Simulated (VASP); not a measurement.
# BiTe (P6_3/mmc) in VASP: notebook

The runs below take BiTe through single point, with PBE, PBEsol.

Everything below comes from runs of VASP 6.6.1. Logs are shortened: lines on timing, memory, paths and dates and some standing lists are left out, and cuts for length are marked.

**1. The cell of the first run**

Symmetry: P6_3/mmc, No. 194, hexagonal system. The conventional cell has a = 4.154 Å, b = 4.154 Å, c = 8.706 Å, α = 90.00°, β = 90.00°, γ = 120.00°. Within 4.3 Å of Bi (site symmetry -6m2) lie 6 Te at 3.24 Å and 6 Bi at 4.15 Å. Te (site symmetry -3m) has 6 Bi at 3.24 Å and 8 Te at 4.15 to 4.35 Å within 4.4 Å.

**2. Single point, PBE (32.53 Å³/atom)**

Contents of INCAR:

```
SYSTEM = BiTe
PREC = Accurate
ENCUT = 520
EDIFF = 1E-6
ISMEAR = 0
SIGMA = 0.05
LREAL = .False.
LASPH = .True.
NELM = 100
ALGO = Normal
ISIF = 2
LWAVE = .False.
LCHARG = .False.
GGA = PE
NBANDS = 29
```

Contents of KPOINTS:

```
regular mesh
0
Gamma
  8 8 6
  0 0 0
```

Contents of POSCAR:

```
BiTe
1.0
    4.1542796446      0.0000000000      0.0000000000
   -2.0771398223      3.5977117067      0.0000000000
    0.0000000000      0.0000000000      8.7059839202
Bi Te
2 2
Direct
    0.3333333333      0.6666666667      0.2500000000
    0.6666666667      0.3333333333      0.7500000000
    0.0000000000      0.0000000000      0.0000000000
    0.0000000000      0.0000000000      0.5000000000
```

Potentials or basis: VASP PAW PBE potentials, release 64 (Bi_d, Te).

The run is started by

```
> cat potpaw_PBE.64/Bi_d/POTCAR potpaw_PBE.64/Te/POTCAR > POTCAR
> mpirun -np 1 vasp_std > vasp.out
```

OUTCAR:

```text
SYSTEM = BiTe
   PREC = Accurate
   ENCUT = 520
   EDIFF = 1E-6
   ISMEAR = 0
   LREAL = .False.
   LASPH = .True.
   NELM = 100
   ISIF = 2
   GGA = PE

 ion  position               nearest neighbor table
   1  0.333  0.667  0.250-   3 3.24   4 3.24   3 3.24   4 3.24   3 3.24   4 3.24
   2  0.667  0.333  0.750-   3 3.24   4 3.24   3 3.24   4 3.24   3 3.24   4 3.24
   3  0.000  0.000  0.000-   1 3.24   2 3.24   2 3.24   1 3.24   2 3.24   1 3.24
   4  0.000  0.000  0.500-   1 3.24   2 3.24   2 3.24   1 3.24   2 3.24   1 3.24

  LATTYP: Found a hexagonal cell.
 ALAT       =     4.1542796446
 C/A-ratio  =     2.0956663164

  Lattice vectors:

 A1 = (   4.1542796446,   0.0000000000,   0.0000000000)
 A2 = (  -2.0771398223,   3.5977117067,   0.0000000000)
 A3 = (   0.0000000000,   0.0000000000,   8.7059839202)

Analysis of symmetry for initial positions (statically):
=====================================================================
 Subroutine PRICEL returns:
 Original cell was already a primitive cell.

 Routine SETGRP: Setting up the symmetry group for a
 hexagonal supercell.

 Subroutine GETGRP returns: Found 24 space group operations
 (whereof 12 operations were pure point group operations)
 out of a pool of 24 trial point group operations.

The static configuration has the point symmetry D_3d.
 The point group associated with its full space group is D_6h.

Analysis of symmetry for dynamics (positions and initial velocities):
=====================================================================
 Subroutine PRICEL returns:
 Original cell was already a primitive cell.

 Routine SETGRP: Setting up the symmetry group for a
 hexagonal supercell.

 Subroutine GETGRP returns: Found 24 space group operations
 (whereof 12 operations were pure point group operations)
 out of a pool of 24 trial point group operations.

The dynamic configuration has the point symmetry D_3d.
 The point group associated with its full space group is D_6h.

 Subroutine INISYM returns: Found 24 space group operations
 (whereof 12 operations are pure point group operations),
 and found     1 'primitive' translations

----------------------------------------------------------------------------------------

                                     Primitive cell

  volume of cell :     130.1188

  direct lattice vectors                    reciprocal lattice vectors
     4.154279645  0.000000000  0.000000000     0.240715620  0.138977228  0.000000000
    -2.077139822  3.597711707  0.000000000     0.000000000  0.277954456  0.000000000
     0.000000000  0.000000000  8.705983920     0.000000000  0.000000000  0.114863525

  length of vectors
     4.154279645  4.154279645  8.705983920     0.277954456  0.277954456  0.114863525

  position of ions in fractional coordinates (direct lattice)
     0.333333333  0.666666667  0.250000000
     0.666666667  0.333333333  0.750000000
     0.000000000  0.000000000  0.000000000
     0.000000000  0.000000000  0.500000000

  ion indices of the primitive-cell ions
   primitive index   ion index
                 1           1
                 2           2
                 3           3
                 4           4

----------------------------------------------------------------------------------------

 KPOINTS: regular mesh

Automatic generation of k-mesh.
 Grid dimensions read from file:
 generate k-points for:    8    8    6

 Generating k-lattice:

  Cartesian coordinates                     Fractional coordinates (reciprocal lattice)
     0.030089452  0.017372153  0.000000000     0.125000000  0.000000000  0.000000000
     0.000000000  0.034744307  0.000000000     0.000000000  0.125000000  0.000000000
     0.000000000  0.000000000  0.019143921     0.000000000  0.000000000  0.166666667

  Length of vectors
     0.034744307  0.034744307  0.019143921

  Shift w.r.t. Gamma in fractional coordinates (k-lattice)
     0.000000000  0.000000000  0.000000000

 Subroutine IBZKPT returns following result:
 ===========================================

 Found     40 irreducible k-points:

 Following reciprocal coordinates:
            Coordinates               Weight
  0.000000  0.000000  0.000000      1.000000
  0.125000  0.000000  0.000000      6.000000
  0.250000  0.000000  0.000000      6.000000
  0.375000  0.000000  0.000000      6.000000
  0.500000  0.000000  0.000000      3.000000
  0.125000  0.125000  0.000000      6.000000
[... 16 lines left out ...]
  0.250000  0.000000  0.333333     12.000000
  0.375000  0.000000  0.333333     12.000000
 [... further k-points ...]
   k-points           NKPTS =     40   k-points in BZ     NKDIM =     40   number of bands    NBANDS=     29
   number of dos      NEDOS =    301   number of ions     NIONS =      4
   total plane-waves  NPLWV =  71680
   dimension x,y,z NGX =    32 NGY =   32 NGZ =   70
   dimension x,y,z NGXF=    64 NGYF=   64 NGZF=  140
   ions per type =               2   2
   NGX,Y,Z   is equivalent  to a cutoff of  12.81, 12.81, 13.37 a.u.
   NGXF,Y,Z  is equivalent  to a cutoff of  25.61, 25.61, 26.73 a.u.
 SYSTEM =  BiTe
   PREC   = accura    normal or accurate (medium, high low for compatibility)
   ISTART =      0    job   : 0-new  1-cont  2-samecut
   ICHARG =      2    charge: 1-file 2-atom 10-const
   ISPIN  =      1    spin polarized calculation?
   LNONCOLLINEAR =      F non collinear calculations
   LSORBIT =      F    spin-orbit coupling
   LASPH  =      T    aspherical Exc in radial PAW
   ENCUT  =  520.0 eV  38.22 Ry    6.18 a.u.   7.72  7.72 16.19*2*pi/ulx,y,z
   NELM   =    100;   NELMIN=  2; NELMDL= -5     # of ELM steps
   EDIFF  = 0.1E-05   stopping-criterion for ELM
   LREAL  =      F    real-space projection
   EDIFFG = 0.1E-04   stopping-criterion for IOM
   NSW    =      0    number of steps for IOM
   IBRION =     -1    ionic relax: 0-MD 1-quasi-New 2-CG
   NFREE  =      0    steps in history (QN), initial steepest desc. (CG)
   ISIF   =      2    stress and relaxation
   ISYM   =      2    0-nonsym 1-usesym 2-fastsym
   POTIM  = 0.5000    time-step for ionic-motion
   TEBEG  =    0.0;   TEEND  =   0.0 temperature during run
   PSTRESS=    0.0 pullay stress
   NELECT =      42.0000    total number of electrons
   NUPDOWN=      -1.0000    fix difference up-down
   EMIN   =  10.00;   EMAX   =-10.00  energy-range for DOS
   EFERMI =   0.00;   METHOD = LEGACY
   ISMEAR =     0;   SIGMA  =   0.05  broadening in eV -4-tet -1-fermi 0-gaus
   EFERMI_NEDOS =   21; number of points for ismear=-14 and -15
   IALGO  =     38    algorithm
   IMIX   =      4    mixing-type and parameters
     AMIX     =   0.40;   BMIX     =  1.00
     AMIX_MAG =   1.60;   BMIX_MAG =  1.00
  volume/ion in A,a.u.               =      32.53       219.52
  Fermi-wavevector in a.u.,A,eV,Ry     =   1.122995  2.122153 17.158559  1.261118
  Thomas-Fermi vector in A             =   2.259659
   LORBIT       =      0    0 simple, 1 ext, 2 COOP (PROOUT), +10 PAW based schemes
   GGA     = PE    functional components
   LHFCALC =     F    Hartree Fock is set to
   AEXX    =    0.0000 exact exchange contribution
   IVDW    =     0    specifies the selected vdW correction
   LEPSILON=     F    determine dielectric tensor
   LRPA    =     F    only Hartree local field effects (RPA)
 non-spin polarized calculation
 Gauss-broadening in eV      SIGMA  =   0.05
  energy-cutoff  :      520.00
  volume of cell :      130.12
 maximum number of plane-waves:      3536
 NGX is ok and might be reduce to    32

 number of electron      41.9999995 magnetization

 Free energy of the ion-electron system (eV)
  ---------------------------------------------------
  ext. energy  EPLUGINS =         0.00000000
  ---------------------------------------------------
  free energy    TOTEN  =       -14.24480910 eV

  energy without entropy =      -14.24156849  energy(sigma->0) =      -14.24318879

 E-fermi :   7.0308     XC(G=0):  -9.6607

 val. band max:        7.0241792449   @ k =   0.3750   0.1250   0.5000
 cond. band min:       7.0322586647   @ k =   0.3750   0.2500   0.1667
 fundamental gap:      0.0080794198
 Fermi energy:         7.0308143311

 k-point     1 :       0.0000    0.0000    0.0000
  band No.  band energies     occupation
      1     -16.2509      2.00000
      2     -16.2477      2.00000
      3     -16.2350      2.00000
      4     -16.2350      2.00000
      5     -16.2349      2.00000
      6     -16.2349      2.00000
[... 21 lines left out ...]
     28      12.8787      0.00000
     29      13.1313      0.00000

 k-point     2 :       0.1250    0.0000    0.0000
  band No.  band energies     occupation
      1     -16.2491      2.00000
      2     -16.2461      2.00000
      3     -16.2379      2.00000
      4     -16.2363      2.00000
      5     -16.2363      2.00000
      6     -16.2346      2.00000
[... 21 lines left out ...]
     28      12.2139      0.00000
     29      13.4847      0.00000

 k-point     3 :       0.2500    0.0000    0.0000
  band No.  band energies     occupation
      1     -16.2462      2.00000
      2     -16.2443      2.00000
      3     -16.2439      2.00000
      4     -16.2405      2.00000
      5     -16.2381      2.00000
      6     -16.2350      2.00000
[... 21 lines left out ...]
     28      12.5431      0.00000
     29      13.0941      0.00000

 k-point     4 :       0.3750    0.0000    0.0000
  band No.  band energies     occupation
      1     -16.2497      2.00000
      2     -16.2457      2.00000
      3     -16.2450      2.00000
      4     -16.2449      2.00000
      5     -16.2397      2.00000
      6     -16.2355      2.00000
[... 21 lines left out ...]
     28      11.6764      0.00000
     29      14.6149      0.00000

 k-point     5 :       0.5000    0.0000    0.0000
  band No.  band energies     occupation
      1     -16.2520      2.00000
      2     -16.2467      2.00000
      3     -16.2461      2.00000
      4     -16.2455      2.00000
      5     -16.2403      2.00000
      6     -16.2358      2.00000
[... 21 lines left out ...]
     28      11.2448      0.00000
     29      15.2976      0.00000
[... 510 lines left out ...]
     28      12.4739      0.00000
     29      13.4762      0.00000

 k-point    22 :       0.1250    0.0000    0.3333
  band No.  band energies     occupation
      1     -16.2484      2.00000
      2     -16.2469      2.00000
      3     -16.2376      2.00000
      4     -16.2369      2.00000
      5     -16.2360      2.00000
      6     -16.2351      2.00000
[... 21 lines left out ...]
     28      12.4875      0.00000
     29      12.6662      0.00000

 k-point    23 :       0.2500    0.0000    0.3333
  band No.  band energies     occupation
      1     -16.2460      2.00000
      2     -16.2452      2.00000
      3     -16.2427      2.00000
      4     -16.2413      2.00000
      5     -16.2373      2.00000
      6     -16.2358      2.00000
[... 21 lines left out ...]
     28      12.1953      0.00000
     29      13.3495      0.00000

 k-point    24 :       0.3750    0.0000    0.3333
  band No.  band energies     occupation
      1     -16.2488      2.00000
      2     -16.2468      2.00000
      3     -16.2450      2.00000
      4     -16.2449      2.00000
      5     -16.2386      2.00000
      6     -16.2366      2.00000
[... 21 lines left out ...]
     28      12.0644      0.00000
     29      14.2556      0.00000

 [... further k-points ...]

------------------------ aborting loop because EDIFF is reached ----------------------------------------

  FORCE on cell =-STRESS in cart. coord.  units (eV):
  Direction    XX          YY          ZZ          XY          YZ          ZX
  --------------------------------------------------------------------------------------
  -------------------------------------------------------------------------------------
  Total        0.7150100      0.7150100      0.7375831      0.0000000      0.0000000      0.0000000
  in kB        8.8040551      8.8040551      9.0820023      0.0000000      0.0000000      0.0000000
  external PRESSURE =       8.8967042 kB  Pullay stress =       0.0000000 kB

 VOLUME and BASIS-vectors are now :
 -----------------------------------------------------------------------------
  energy-cutoff  :      520.00
  volume of cell :      130.12
      direct lattice vectors                 reciprocal lattice vectors
     4.154279645  0.000000000  0.000000000     0.240715620  0.138977228  0.000000000
    -2.077139822  3.597711707  0.000000000     0.000000000  0.277954456  0.000000000
     0.000000000  0.000000000  8.705983920     0.000000000  0.000000000  0.114863525

 POSITION                                       TOTAL-FORCE (eV/Angst)
 -----------------------------------------------------------------------------------
     -0.00000      2.39847      2.17650         0.000000     -0.000000      0.000000
      2.07714      1.19924      6.52949        -0.000000      0.000000      0.000000
      0.00000      0.00000      0.00000         0.000000     -0.000000      0.000000
      0.00000      0.00000      4.35299         0.000000     -0.000000      0.000000
 -----------------------------------------------------------------------------------
    total drift:                               -0.000000      0.000000      0.000000

  FREE ENERGIE OF THE ION-ELECTRON SYSTEM (eV)
  ---------------------------------------------------
  free  energy   TOTEN  =       -14.2448090952 eV

  energy  without entropy=      -14.2415684916  energy(sigma->0) =      -14.24318879
```

Run time: 2.1 min. Hardware: 1 thread of Intel Xeon Platinum 8559C (Emerald Rapids), shared host; peak memory 0.3 GiB.

What came out:

```yaml
Free_energy: -14.2448 eV
Pressure: 0.9 GPa
Band_gap_on_the_k_mesh: zero (bands 21 and 22 overlap by 2.71 eV)
```

Levels at points of the mesh, in eV from the Fermi level:
```csv
k point,band 18,band 19,band 20,band 21,band 22,band 23,band 24,band 25
"(0.00, 0.00, 0.00)",-0.88,-0.70,-0.70,0.57,0.57,0.59,2.19,2.19
"(0.50, 0.00, 0.00)",-1.95,-1.81,-1.80,-1.48,-0.79,-0.28,2.27,3.03
"(0.00, 0.00, 0.50)",-1.24,-1.24,-1.24,1.43,1.43,1.43,1.43,2.18
"(0.50, 0.00, 0.50)",-3.80,-2.54,-2.54,0.67,0.67,1.52,1.52,1.85
```

Caveat: spin-orbit coupling is left out, which moves the levels of the heavy elements.

**3. Single point, PBE**

This run uses another cell than the first one, of 33.19 Å³/atom.

Contents of INCAR:

```
SYSTEM = BiTe
  PREC = Accurate
  ENCUT = 520
  EDIFF = 1E-7
  ISMEAR = 0
  SIGMA = 0.05
  LREAL = .False.
  LASPH = .True.
  NELM = 60
  ALGO = Normal
  ISIF = 2
  LWAVE = .False.
  LCHARG = .False.
  GGA = PE
  NBANDS = 29
```

KPOINTS is that of step 2.

Contents of POSCAR:

```
BiTe
1.0
    4.1949357470      0.0000000000      0.0000000000
   -2.0974678735      3.6329209241      0.0000000000
    0.0000000000      0.0000000000      8.7122958338
Bi Te
2 2
Direct
    0.3333333333      0.6666666667      0.2500000000
    0.6666666667      0.3333333333      0.7500000000
    0.0000000000      0.0000000000      0.0000000000
    0.0000000000      0.0000000000      0.5000000000
```

Potentials or basis: VASP PAW PBE potentials, release 64 (Bi_d, Te).

The run is started by

```
> cat potpaw_PBE.64/Bi_d/POTCAR potpaw_PBE.64/Te/POTCAR > POTCAR
> mpirun -np 1 vasp_std > vasp.out
```

Run time: 2.4 min. Hardware: 1 thread of Intel Xeon Platinum 8559C (Emerald Rapids), shared host; peak memory 0.32 GiB.

It converged, with:

```yaml
Free_energy: -14.2523 eV
Pressure: 0.0 GPa
Band_gap_on_the_k_mesh: zero (bands 21 and 22 overlap by 2.59 eV)
```

Levels at points of the mesh, in eV from the Fermi level:
```tsv
k point	band 19	band 20	band 21	band 22	band 23	band 24
(0.00, 0.00, 0.00)	-0.75	-0.75	0.48	0.50	0.50	2.10
(0.50, 0.00, 0.00)	-1.76	-1.75	-1.49	-0.78	-0.31	2.26
(0.00, 0.00, 0.50)	-1.28	-1.28	1.35	1.35	1.35	1.35
(0.50, 0.00, 0.50)	-2.54	-2.54	0.67	0.67	1.48	1.48
```

Caveat: spin-orbit coupling is left out, which moves the levels of the heavy elements.

**4. Single point, PBEsol**

This run uses another cell than the first one, of 33.19 Å³/atom.

Contents of INCAR:

```
SYSTEM = BiTe
PREC = Accurate
ENCUT = 520
EDIFF = 1E-7
ISMEAR = 0
SIGMA = 0.05
LREAL = .FALSE.
LASPH = .TRUE.
NELM = 80
ALGO = Normal
ISIF = 2
LWAVE = .FALSE.
LCHARG = .FALSE.
GGA = PS
NBANDS = 29
```

Contents of KPOINTS:

```
Automatic mesh
0
G
  8 8 6
  0 0 0
```

POSCAR is that of step 3.

The run is started by

```
> cat potpaw_PBE.64/Bi_d/POTCAR potpaw_PBE.64/Te/POTCAR > POTCAR
> mpirun -np 1 vasp_std > vasp.out
```

Run time: 2.2 min. Hardware: 1 thread of Intel Xeon Platinum 8559C (Emerald Rapids), shared host; peak memory 0.32 GiB.

Results (log left out):

| Quantity | Value |
| --- | --- |
| Free energy | -15.8795 eV |
| Pressure | -2.5 GPa |
| Band gap on the k mesh | zero (bands 21 and 22 overlap by 2.60 eV) |

Stress tensor (GPa, compression positive):
```
-2.41  0.00  0.00
 0.00 -2.41  0.00
 0.00  0.00 -2.75
```

Levels at points of the mesh, in eV from the Fermi level:
| k point | band 17 | band 18 | band 19 | band 20 | band 21 | band 22 | band 23 | band 24 | band 25 | band 26 |
| --- | --- | --- | --- | --- | --- | --- | --- | --- | --- | --- |
| (0.00, 0.00, 0.00) | -1.58 | -0.97 | -0.71 | -0.71 | 0.44 | 0.50 | 0.50 | 2.11 | 2.11 | 3.32 |
| (0.50, 0.00, 0.00) | -3.04 | -1.93 | -1.78 | -1.74 | -1.47 | -0.79 | -0.30 | 2.25 | 3.02 | 3.11 |
| (0.00, 0.00, 0.50) | -1.26 | -1.26 | -1.26 | -1.26 | 1.36 | 1.36 | 1.36 | 1.36 | 2.02 | 2.02 |
| (0.50, 0.00, 0.50) | -3.73 | -3.73 | -2.53 | -2.53 | 0.66 | 0.66 | 1.49 | 1.49 | 1.79 | 1.79 |

Caveat: the PAW data sets were made with another functional, which shifts forces and pressure a little; spin-orbit coupling is left out, which moves the levels of the heavy elements.

**5. Overview**

| level | cell | gap on the mesh (eV) | pressure (GPa) |
| --- | --- | --- | --- |
| PBE | a = 4.154, b = 4.154, c = 8.706 Å, angles 90.0, 90.0, 120.0°, 4 atoms | none | 0.9 |
| PBE | a = 4.195, b = 4.195, c = 8.712 Å, angles 90.0, 90.0, 120.0°, 4 atoms | none | 0.0 |
| PBEsol | a = 4.195, b = 4.195, c = 8.712 Å, angles 90.0, 90.0, 120.0°, 4 atoms | none | -2.5 |

Alike in all rows: task single point; potentials or basis VASP PAW PBE potentials, release 64 (Bi_d, Te); no spin polarisation; k mesh 8 × 8 × 6; cutoff (eV) 520; smearing gaussian 0.05 eV.

Caveats: spin-orbit coupling is left out, which moves the levels of the heavy elements; the PAW data sets were made with another functional, which shifts forces and pressure a little (at least some runs).

Total energies depend on the potentials used, so only differences within one code and one set of settings carry meaning.

The gap in the log of VASP goes by the Fermi energy; the results here count the filled bands.